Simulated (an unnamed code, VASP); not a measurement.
# Two plane-wave programs on MoSe2

```
Se Mo
1.0
     3.37000    0.00000    0.00000
    -1.68500    2.91851    0.00000
     0.00000    0.00000   32.68329
Se Mo
2 1
Cartesian
  0.0000 1.9457 14.6953
  0.0000 1.9457 17.9873
  0.0000 0.0000 16.3412
```

Alike in both runs: task single point; functional PBE; dispersion D3(BJ); k mesh 9 × 9 × 1; occupations gaussian, width 0.02 eV; no spin polarisation.

|  | VASP | unnamed code |
| --- | --- | --- |
| version | VASP 6.6.1 | unnamed code |
| potentials or method | VASP PAW PBE potentials, release 64 (Se, Mo_sv), cutoff 400 eV | scalar-relativistic, plane waves, PAW |
| valence electrons in the cell | 26 | 46 |

VASP gave:

| Quantity | Value |
| --- | --- |
| gap on the k mesh at the Fermi level (eV) | 1.30 |
| least direct gap on the mesh (eV) | 1.30 |
| rms of the force components (eV/Å) | 0.010 |

Task: What did the unnamed code give for the same quantities?

Result: gap on the k mesh at the Fermi level (eV): 1.30; least direct gap on the mesh (eV): 1.30; rms of the force components (eV/Å): 0.008.

VASP's potentials hold 26 valence electrons a cell and the unnamed code's 46, so a difference there can come from the potentials and not from the codes. The unnamed code's warnings: structure snapped to symmetry.

Run times:

|  | VASP | unnamed code |
| --- | --- | --- |
| wall time | not given | 12 s |
| run on | 1 core | 2 threads |
| processor | Intel Xeon Platinum 8559C (Emerald Rapids) | Arm Neoverse N1 |
| launch command | `mpirun -np 1 vasp_std > vasp.out` | `dft run input.yaml --threads 2 --pin off --max-ram 6144MiB --backend cpu --events-out ev --progress --plain --runs-dir out` |

Each run was timed once on a host shared with other jobs, which can slow it. A time includes anything else that the run computed. The unnamed code was a development build.
